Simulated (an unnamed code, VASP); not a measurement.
# Two plane-wave programs on Ta2SiO3

```
CELL_PARAMETERS angstrom
2.43514 1.40593 3.93692
-2.43514 1.40593 3.93692
0.00000 -2.81186 3.93692
ATOMIC_POSITIONS crystal
Ta 0.60635 0.60635 0.60635
Ta 0.85182 0.85182 0.85182
Si 0.38947 0.38947 0.38947
O 0.13690 0.62728 0.13690
O 0.13690 0.13690 0.62728
O 0.62728 0.13690 0.13690
```

Alike in both runs: functional PBE; k mesh 3 × 3 × 3; occupations gaussian, width 0.15 eV; no spin polarisation.

The unnamed code relaxed the structure, and its values are those at the end. VASP's run is a single point on that final structure, the one shown.

|  | VASP | unnamed code |
| --- | --- | --- |
| version | VASP 6.6.1 | unnamed code |
| potentials or method | VASP PAW PBE potentials, release 64 (Ta_sv_GW, Si, O) | scalar-relativistic, plane waves, PAW |
| plane-wave cutoff (eV) | 700 | 420 |
| valence electrons in the cell | 48 | 48 |

|  | VASP | unnamed code | unnamed code less VASP |
| --- | --- | --- | --- |
| gap on the k mesh at the Fermi level (eV) | none | none | - |
| pressure (GPa) | -0.1 | 0.1 | +0.17 |
| rms of the force components (eV/Å) | 0.021 | 0.021 | +0.0003 |

A gap of «none» marks a metal or a gap that the smearing closes. With one functional, cell and mesh, what is left measures potentials, basis and numerics.

The k mesh is coarse, so the values compare programs but aren't converged. Spin-orbit coupling is off throughout.

Time and hardware:

|  | unnamed code | VASP |
| --- | --- | --- |
| wall time | 24 s | not given |
| run on | 1 thread | 1 core |
| processor | Intel Xeon Platinum 8488C (Sapphire Rapids) | Intel Xeon Platinum 8259CL (Skylake/Cascade Lake) |
| launch command | `dft run input.yaml --threads 1 --pin off --max-ram 2560MiB --backend cpu --events-out ev --progress --plain --runs-dir out` | `mpirun -np 1 vasp_std > vasp.out` |

Each run was timed once on a shared host, so it is rough. The unnamed code's time covers its whole relaxation, of 17 steps. The unnamed code was a development build. These times show the scale of the cost.
